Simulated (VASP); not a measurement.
# ZrN in VASP: single point with PBE

Aim: the single point of ZrN with PBE.

Program: VASP 6.6.1. These are calculated values, not measurements. Logs are shortened: lines on timing, memory, paths and dates and some standing lists are left out, and cuts for length are marked.

### Step 1. The cell of the first run

The cell holds a slab with vacuum, 16 atoms: a = 6.244 Å, b = 6.244 Å, c = 25.026 Å, α = 90.00°, β = 90.00°, γ = 120.00°.

### Step 2. Single point, PBE

Contents of INCAR:

```
SYSTEM = ZrN
PREC     = Accurate       ! precision mode
ENCUT    = 520            ! plane-wave cutoff, eV
EDIFF    = 1E-6           ! SCF threshold, eV
ISMEAR   = 1              ! smearing method
SIGMA    = 0.1            ! smearing width, eV
LREAL    = .False.        ! projectors in reciprocal space
LASPH    = .True.         ! aspherical terms in the spheres
NELM     = 120            ! most SCF steps
ALGO     = Normal         ! electronic algorithm
ISIF     = 2              ! what is computed and relaxed
LWAVE    = .False.        ! write WAVECAR
LCHARG   = .False.        ! write CHGCAR
LDIPOL   = .True.       
IDIPOL   = 3            
DIPOL    = 0.5 0.5 0.661
GGA      = PE             ! functional
NBANDS   = 82             ! bands
GGA_COMPAT= .False.      
NELMDL   = -8
```

Contents of KPOINTS:

```
Automatic mesh
0
Gamma
  6 6 1
  0 0 0
```

Contents of POSCAR:

```
ZrN
1.0
    5.4073333126      3.1219253436      0.0000000000
   -5.4073333126      3.1219253436      0.0000000000
    0.0000000000      0.0000000000     25.0264803901
N Zr
8 8
Direct
    1.0000000000      0.6666666667      0.5892508541
    1.0031131626      0.1682238452      0.5880147632
    0.4984440159      0.6635535041      0.5880147632
    0.4984428215      0.1682226508      0.5880147632
    0.3365340915      0.8349338476      0.6909489152
    0.3333333333      0.3333333333      0.6895161626
    0.8317328191      0.8349335772      0.6909489152
    0.8317330895      0.3301325752      0.6909489152
    0.1665567478      0.5001102542      0.6243415055
    0.1665564124     -0.0002201731      0.6243415055
    0.6668868398      0.5001099188      0.6243415055
    0.6666666667      0.0000000000      0.6213793083
    0.5015769027      0.6698249707      0.7362979376
    0.5015814013      0.1650897639      0.7362979376
    1.0000000000      0.6666666667      0.7559395431
    0.9968416960      0.1650852654      0.7362979376
```

Potentials or basis: VASP PAW PBE potentials, release 64 (N, Zr_sv).

The run is started by

```
$ cat potpaw_PBE.64/N/POTCAR potpaw_PBE.64/Zr_sv/POTCAR > POTCAR
$ mpirun -np 1 vasp_std > vasp.out
```

OUTCAR:

```text
SYSTEM = ZrN
   PREC = Accurate
   ENCUT = 520
   EDIFF = 1E-6
   ISMEAR = 1
   LREAL = .False.
   LASPH = .True.
   NELM = 120
   ISIF = 2
   GGA = PE
   NELMDL = -8

 ion  position               nearest neighbor table
   1  0.000  0.667  0.589-  10 2.00  11 2.00   9 2.00
   2  0.003  0.168  0.588-  12 2.00   9 2.01  10 2.01
   3  0.498  0.664  0.588-  12 2.00  11 2.01   9 2.01
   4  0.498  0.168  0.588-  12 2.00  10 2.01  11 2.01
   5  0.337  0.835  0.691-  13 2.12  14 2.12  15 2.44   9 2.46  10 2.46  12 2.49
   6  0.333  0.333  0.690-  16 2.16  13 2.16  14 2.16  10 2.43   9 2.43  11 2.43
   7  0.832  0.835  0.691-  16 2.12  13 2.12  15 2.44  10 2.46  11 2.46  12 2.49
   8  0.832  0.330  0.691-  14 2.12  16 2.12  15 2.44  11 2.46   9 2.46  12 2.49
   9  0.167  0.500  0.624-   1 2.00   2 2.01   3 2.01   6 2.43   5 2.46   8 2.46  11 3.12  10 3.12
                            12 3.12  12 3.12  10 3.12  11 3.12  13 3.34  16 3.34  15 3.75
  10  0.167  1.000  0.624-   1 2.00   4 2.01   2 2.01   6 2.43   7 2.46   5 2.46  11 3.12   9 3.12
                            12 3.12  12 3.12   9 3.12  11 3.12  16 3.34  14 3.34  15 3.75
  11  0.667  0.500  0.624-   1 2.00   3 2.01   4 2.01   6 2.43   8 2.46   7 2.46   9 3.12  10 3.12
                            12 3.12  12 3.12  10 3.12   9 3.12  14 3.34  13 3.34  15 3.75
  12  0.667  0.000  0.621-   3 2.00   2 2.00   4 2.00   8 2.49   5 2.49   7 2.49  10 3.12  11 3.12
                             9 3.12   9 3.12  11 3.12  10 3.12  16 3.39  13 3.39  14 3.39
  13  0.502  0.670  0.736-   5 2.12   7 2.12   6 2.16  14 3.09  16 3.09  16 3.15  14 3.15  15 3.16
                            15 3.16   9 3.34  11 3.34  12 3.39
  14  0.502  0.165  0.736-   8 2.12   5 2.12   6 2.16  13 3.09  16 3.09  16 3.15  13 3.15  15 3.16
                            15 3.16  11 3.34  10 3.34  12 3.39
  15  0.000  0.667  0.756-   7 2.44   5 2.44   8 2.44  13 3.16  16 3.16  14 3.16  14 3.16  16 3.16
                            13 3.16  10 3.75  11 3.75   9 3.75
  16  0.997  0.165  0.736-   7 2.12   8 2.12   6 2.16  14 3.09  13 3.09  13 3.15  14 3.15  15 3.16
                            15 3.16  10 3.34   9 3.34  12 3.39

  LATTYP: Found a hexagonal cell.
 ALAT       =     6.2438506872
 C/A-ratio  =     4.0081804713

  Lattice vectors:

 A1 = (   5.4073333126,   3.1219253436,   0.0000000000)
 A2 = (  -5.4073333126,   3.1219253436,   0.0000000000)
 A3 = (   0.0000000000,   0.0000000000,  25.0264803901)

Analysis of symmetry for initial positions (statically):
=====================================================================
 Subroutine PRICEL returns:
 Original cell was already a primitive cell.

 Routine SETGRP: Setting up the symmetry group for a
 hexagonal supercell.

 Subroutine GETGRP returns: Found  6 space group operations
 (whereof  1 operations were pure point group operations)
 out of a pool of 24 trial point group operations.

The static configuration has the point symmetry C_1 .
 The point group associated with its full space group is C_3v.

Analysis of symmetry for dynamics (positions and initial velocities):
=====================================================================
 Subroutine PRICEL returns:
 Original cell was already a primitive cell.

 Routine SETGRP: Setting up the symmetry group for a
 hexagonal supercell.

 Subroutine GETGRP returns: Found  6 space group operations
 (whereof  1 operations were pure point group operations)
 out of a pool of 24 trial point group operations.

The dynamic configuration has the point symmetry C_1 .
 The point group associated with its full space group is C_3v.

 Subroutine INISYM returns: Found  6 space group operations
 (whereof  1 operations are pure point group operations),
 and found     1 'primitive' translations

----------------------------------------------------------------------------------------

                                     Primitive cell

  volume of cell :     844.9586

  direct lattice vectors                    reciprocal lattice vectors
     5.407333313  3.121925344  0.000000000     0.092467020  0.160157577  0.000000000
    -5.407333313  3.121925344  0.000000000    -0.092467020  0.160157577  0.000000000
     0.000000000  0.000000000 25.026480390     0.000000000  0.000000000  0.039957676

  length of vectors
     6.243850687  6.243850687 25.026480390     0.184934041  0.184934041  0.039957676

  position of ions in fractional coordinates (direct lattice)
     0.000000000  0.666666667  0.589250854
     0.003113163  0.168223845  0.588014763
     0.498444016  0.663553504  0.588014763
     0.498442821  0.168222651  0.588014763
     0.336534091  0.834933848  0.690948915
     0.333333333  0.333333333  0.689516163
[... 8 lines left out ...]
     0.000000000  0.666666667  0.755939543
     0.996841696  0.165085265  0.736297938

  ion indices of the primitive-cell ions
   primitive index   ion index
                 1           1
                 2           2
                 3           3
                 4           4
                 5           5
                 6           6
[... 8 lines left out ...]
                15          15
                16          16

----------------------------------------------------------------------------------------

 KPOINTS: Automatic mesh

Automatic generation of k-mesh.
 Grid dimensions read from file:
 generate k-points for:    6    6    1

 Generating k-lattice:

  Cartesian coordinates                     Fractional coordinates (reciprocal lattice)
     0.015411170  0.026692930  0.000000000     0.166666667  0.000000000  0.000000000
    -0.015411170  0.026692930  0.000000000     0.000000000  0.166666667  0.000000000
     0.000000000  0.000000000  0.039957676     0.000000000  0.000000000  1.000000000

  Length of vectors
     0.030822340  0.030822340  0.039957676

  Shift w.r.t. Gamma in fractional coordinates (k-lattice)
     0.000000000  0.000000000  0.000000000

 Subroutine IBZKPT returns following result:
 ===========================================

 Found      7 irreducible k-points:

 Following reciprocal coordinates:
            Coordinates               Weight
  0.000000  0.000000  0.000000      1.000000
  0.166667  0.000000  0.000000      6.000000
  0.333333  0.000000  0.000000      6.000000
  0.500000  0.000000  0.000000      3.000000
  0.166667  0.166667  0.000000      6.000000
  0.333333  0.166667  0.000000     12.000000
  0.333333  0.333333  0.000000      2.000000
   k-points           NKPTS =      7   k-points in BZ     NKDIM =      7   number of bands    NBANDS=     82
   number of dos      NEDOS =    301   number of ions     NIONS =     16
   total plane-waves  NPLWV = 442368
   dimension x,y,z NGX =    48 NGY =   48 NGZ =  192
   dimension x,y,z NGXF=    96 NGYF=   96 NGZF=  384
   ions per type =               8   8
   NGX,Y,Z   is equivalent  to a cutoff of  12.78, 12.78, 12.75 a.u.
   NGXF,Y,Z  is equivalent  to a cutoff of  25.56, 25.56, 25.51 a.u.
 SYSTEM =  ZrN
   PREC   = accura    normal or accurate (medium, high low for compatibility)
   ISTART =      0    job   : 0-new  1-cont  2-samecut
   ICHARG =      2    charge: 1-file 2-atom 10-const
   ISPIN  =      1    spin polarized calculation?
   LNONCOLLINEAR =      F non collinear calculations
   LSORBIT =      F    spin-orbit coupling
   LASPH  =      T    aspherical Exc in radial PAW
   ENCUT  =  520.0 eV  38.22 Ry    6.18 a.u.  11.61 11.61 46.53*2*pi/ulx,y,z
   NELM   =    120;   NELMIN=  2; NELMDL= -8     # of ELM steps
   EDIFF  = 0.1E-05   stopping-criterion for ELM
   LREAL  =      F    real-space projection
   EDIFFG = 0.1E-04   stopping-criterion for IOM
   NSW    =      0    number of steps for IOM
   IBRION =     -1    ionic relax: 0-MD 1-quasi-New 2-CG
   NFREE  =      0    steps in history (QN), initial steepest desc. (CG)
   ISIF   =      2    stress and relaxation
   ISYM   =      2    0-nonsym 1-usesym 2-fastsym
   POTIM  = 0.5000    time-step for ionic-motion
   TEBEG  =    0.0;   TEEND  =   0.0 temperature during run
   PSTRESS=    0.0 pullay stress
   NELECT =     136.0000    total number of electrons
   NUPDOWN=      -1.0000    fix difference up-down
   EMIN   =  10.00;   EMAX   =-10.00  energy-range for DOS
   EFERMI =   0.00;   METHOD = LEGACY
   ISMEAR =     1;   SIGMA  =   0.10  broadening in eV -4-tet -1-fermi 0-gaus
   EFERMI_NEDOS =   21; number of points for ismear=-14 and -15
   IALGO  =     38    algorithm
   IMIX   =      4    mixing-type and parameters
     AMIX     =   0.40;   BMIX     =  1.00
     AMIX_MAG =   1.60;   BMIX_MAG =  1.00
  volume/ion in A,a.u.               =      52.81       356.38
  Fermi-wavevector in a.u.,A,eV,Ry     =   0.890518  1.682835 10.789721  0.793022
  Thomas-Fermi vector in A             =   2.012219
   LORBIT       =      0    0 simple, 1 ext, 2 COOP (PROOUT), +10 PAW based schemes
   GGA     = PE    functional components
   LHFCALC =     F    Hartree Fock is set to
   AEXX    =    0.0000 exact exchange contribution
   IVDW    =     0    specifies the selected vdW correction
   LEPSILON=     F    determine dielectric tensor
   LRPA    =     F    only Hartree local field effects (RPA)
 non-spin polarized calculation
 Methfessel and Paxton  Order N= 1 SIGMA  =   0.10
  energy-cutoff  :      520.00
  volume of cell :      844.96
 maximum number of plane-waves:     22803
 NGX is ok and might be reduce to    48
   NGX = 23   NGY = 23   NGZ = 93

 dipolmoment           0.000000      0.000000      0.111382 electrons x Angstroem

 number of electron     135.9999996 magnetization

 dipolmoment           0.000000      0.000000     -0.458313 electrons x Angstroem

 Free energy of the ion-electron system (eV)
  ---------------------------------------------------
  ext. energy  EPLUGINS =         0.00000000
  ---------------------------------------------------
  free energy    TOTEN  =      -146.73470245 eV

  energy without entropy =     -146.71955498  energy(sigma->0) =     -146.72965329

 E-fermi :  -1.8328     XC(G=0):  -3.6136

 val. band max:       -1.8508294337   @ k =   0.1667   0.0000   0.0000
 cond. band min:      -1.8113571012   @ k =   0.0000   0.0000   0.0000
 fundamental gap:      0.0394723326
 Fermi energy:        -1.8328337824

 k-point     1 :       0.0000    0.0000    0.0000
  band No.  band energies     occupation
      1     -50.9948      2.00000
      2     -50.8338      2.00000
      3     -50.7431      2.00000
      4     -50.7431      2.00000
      5     -49.7538      2.00000
      6     -49.6008      2.00000
[... 72 lines left out ...]
     79       1.4740      0.00000
     80       1.7073      0.00000

 k-point     2 :       0.1667    0.0000    0.0000
  band No.  band energies     occupation
      1     -50.9917      2.00000
      2     -50.8309      2.00000
      3     -50.7494      2.00000
      4     -50.7431      2.00000
      5     -49.7434      2.00000
      6     -49.6074      2.00000
[... 72 lines left out ...]
     79       1.3321      0.00000
     80       1.4396      0.00000
[... 330 lines left out ...]
     79       1.0946      0.00000
     80       1.1589      0.00000

 k-point     7 :       0.3333    0.3333    0.0000
  band No.  band energies     occupation
      1     -50.9806      2.00000
      2     -50.8035      2.00000
      3     -50.7915      2.00000
      4     -50.7405      2.00000
      5     -49.6612      2.00000
      6     -49.6527      2.00000
[... 72 lines left out ...]
     79       0.9221      0.00000
     80       1.1603      0.00000
 [bands above 80 left out]

------------------------ aborting loop because EDIFF is reached ----------------------------------------

 vacuum level on the upper side and lower side of the slab       (xc-potential included)        -1.283         1.105

  FORCE on cell =-STRESS in cart. coord.  units (eV):
  Direction    XX          YY          ZZ          XY          YZ          ZX
  --------------------------------------------------------------------------------------
  -------------------------------------------------------------------------------------
  Total       32.3666949     32.3666949      0.2173468      0.0000000      0.0000000     -0.0000000
  in kB       61.3724570     61.3724570      0.4121244      0.0000000      0.0000000     -0.0000000
  external PRESSURE =      41.0523461 kB  Pullay stress =       0.0000000 kB

 VOLUME and BASIS-vectors are now :
 -----------------------------------------------------------------------------
  energy-cutoff  :      520.00
  volume of cell :      844.96
      direct lattice vectors                 reciprocal lattice vectors
     5.407333313  3.121925344  0.000000000     0.092467020  0.160157577  0.000000000
    -5.407333313  3.121925344  0.000000000    -0.092467020  0.160157577  0.000000000
     0.000000000  0.000000000 25.026480390     0.000000000  0.000000000  0.039957676

 POSITION                                       TOTAL-FORCE (eV/Angst)
 -----------------------------------------------------------------------------------
     -3.60489      2.08128     14.74687        -0.000000     -0.000000     -0.051447
     -0.89281      0.53490     14.71594         0.004620      0.008002     -0.051584
     -0.89280      3.62767     14.71594         0.004620     -0.008002     -0.051584
      1.78561      2.08128     14.71594        -0.009240      0.000000     -0.051584
     -2.69501      3.65724     17.29202        -0.008011     -0.013876     -0.019640
      0.00000      2.08128     17.25616        -0.000000      0.000000     -0.014788
[... 8 lines left out ...]
     -3.60489      2.08128     18.91851        -0.000000     -0.000000      0.013497
      4.49758      3.62745     18.42695         0.001909      0.003306      0.033284
 -----------------------------------------------------------------------------------
    total drift:                                0.000003     -0.015142     -0.000149

  FREE ENERGIE OF THE ION-ELECTRON SYSTEM (eV)
  ---------------------------------------------------
  free  energy   TOTEN  =      -146.7347024487 eV

  energy  without entropy=     -146.7195549847  energy(sigma->0) =     -146.72965329

 vacuum level on the upper side and lower side of the slab         2.475         4.916
```

Wall time 41 min (1 thread of Oxide Virtual Turin-like, shared host); peak memory 0.98 GiB.

Results:

| Property | Result |
| --- | --- |
| Free energy | -146.7347 eV |
| Largest force | 0.052 eV/Å |
| Band gap on the k mesh | zero (bands 68 and 69 overlap by 0.10 eV) |

Forces on the atoms (eV/Å):
```
N    0.000  0.000 -0.051
N    0.005  0.008 -0.052
N    0.005 -0.008 -0.052
N   -0.009  0.000 -0.052
N   -0.008 -0.014 -0.020
N    0.000  0.000 -0.015
N    0.016  0.000 -0.020
N   -0.008  0.014 -0.020
Zr   0.000  0.000  0.041
Zr   0.000  0.000  0.041
Zr   0.000  0.000  0.041
Zr   0.000  0.000  0.044
Zr   0.002 -0.003  0.033
Zr  -0.004  0.000  0.033
Zr   0.000  0.000  0.013
Zr   0.002  0.003  0.033
```

The gap in the log of VASP goes by the Fermi energy; the results here count the filled bands.